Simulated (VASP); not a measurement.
# AgCl: single point with r2SCAN

AgCl:

```
Ag Cl
1.0
     1.86314   -5.55596    0.00000
     1.86314    5.55596    0.00000
     0.00000    0.00000    3.94205
Ag Cl
2 2
Direct
  0.39578 0.60422 0.75000
  0.60422 0.39578 0.25000
  0.86592 0.13408 0.25000
  0.13408 0.86592 0.75000
```

| Property | Result |
| --- | --- |
| Program | VASP 6.6.1 |
| Task | single point |
| Functional | r2SCAN |
| Potentials or basis | VASP PAW PBE potentials, release 64 (Ag, Cl) |
| Cutoff | 520 eV |
| k mesh | 8 × 8 × 6 |
| Occupations | gaussian, width 0.01 eV |
| Spin | no spin polarisation |

| Item | Value |
| --- | --- |
| Pressure | -0.1 GPa |
| Largest force | 0.008 eV/Å |
| Band gap on the k mesh | 0.96 eV (least direct gap 2.53 eV) |

Forces on the atoms (eV/Å):
```
Ag   0.000 -0.008  0.000
Ag   0.000  0.008  0.000
Cl   0.000 -0.003  0.000
Cl   0.000  0.003  0.000
```

Levels at points of the mesh, in eV from the valence-band top:
| k point | band 15 | band 16 | band 17 | band 18 | band 19 | band 20 | band 21 | band 22 |
| --- | --- | --- | --- | --- | --- | --- | --- | --- |
| (0.00, 0.00, 0.00) | -2.25 | -1.91 | -1.75 | -1.57 | 0.96 | 3.61 | 8.32 | 8.81 |
| (0.50, 0.00, 0.00) | -1.37 | -1.06 | -0.07 | -0.01 | 3.58 | 5.72 | 6.28 | 7.69 |
| (0.50, 0.50, 0.00) | -1.99 | -1.77 | -1.63 | -1.55 | 2.48 | 4.14 | 7.02 | 8.81 |
| (0.00, 0.00, 0.50) | -1.33 | -1.33 | -0.13 | -0.13 | 4.89 | 4.89 | 7.34 | 7.34 |
| (0.50, 0.00, 0.50) | -2.07 | -2.07 | -1.54 | -1.54 | 3.29 | 3.29 | 7.94 | 7.94 |
| (0.50, 0.50, 0.50) | -0.83 | -0.83 | -0.17 | -0.17 | 4.20 | 4.20 | 7.37 | 7.37 |

Wall time 9.5 min on 1 thread of Intel(R) Xeon(R) Platinum 8488C (Sapphire Rapids) (shared host), peak memory 0.37 GiB.

Caveat: the PAW data sets were made with another functional, which shifts forces and pressure a little. A k mesh can miss the band edges.
